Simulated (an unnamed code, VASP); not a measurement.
## One calculation of F, two programs

```
F
1.0
    10.00000    0.00000    0.00000
     0.00000   10.50000    0.00000
     0.00000    0.00000   11.00000
F
2
Direct
  0.50000 0.50000 0.43648
  0.50000 0.50000 0.56352
```

Alike in both runs: functional PBEsol; k mesh 1 × 1 × 1; occupations gaussian, width 0.01 eV; no spin polarisation.

The unnamed code relaxed the structure, and its values are those at the end. VASP's run is a single point on that final structure, the one shown.

|  | VASP | unnamed code |
| --- | --- | --- |
| version | VASP 6.6.1 | unnamed code |
| potentials or method | VASP PAW PBE potentials, release 64 (F_h) | scalar-relativistic, plane waves, PAW |
| plane-wave cutoff (eV) | 1010 | 420 |
| valence electrons in the cell | 14 | 14 |

The unnamed code gave:

* gap on the k mesh at the Fermi level (eV): 3.73
* rms of the force components (eV/Å): 0.001

Estimate VASP's values.

gap on the k mesh at the Fermi level (eV): 3.74; rms of the force components (eV/Å): 0.033.

VASP's potentials were made for PBE, not for PBEsol, and the unnamed code warns of the same on its side. With one functional, cell and mesh, what is left measures potentials, basis and numerics. The unnamed code's warnings: stress scf threshold loose.

Cost of the runs:

|  | unnamed code | VASP |
| --- | --- | --- |
| wall time | 4 s | not given |
| run on | 4 threads | 1 core |
| processor | Intel Xeon Platinum 8488C (Sapphire Rapids) | AMD EPYC 7R13 (Zen 3) |
| launch command | `dft run input.yaml --threads 4 --pin off --max-ram 10240MiB --backend cpu --events-out ev --progress --plain --runs-dir out` | `mpirun -np 1 vasp_gam > vasp.out` |

Each time is that of a single run on a host shared with other jobs, which can slow it. The unnamed code's time covers its whole relaxation, of 4 steps. The unnamed code was a development build. These times show the scale of the cost.
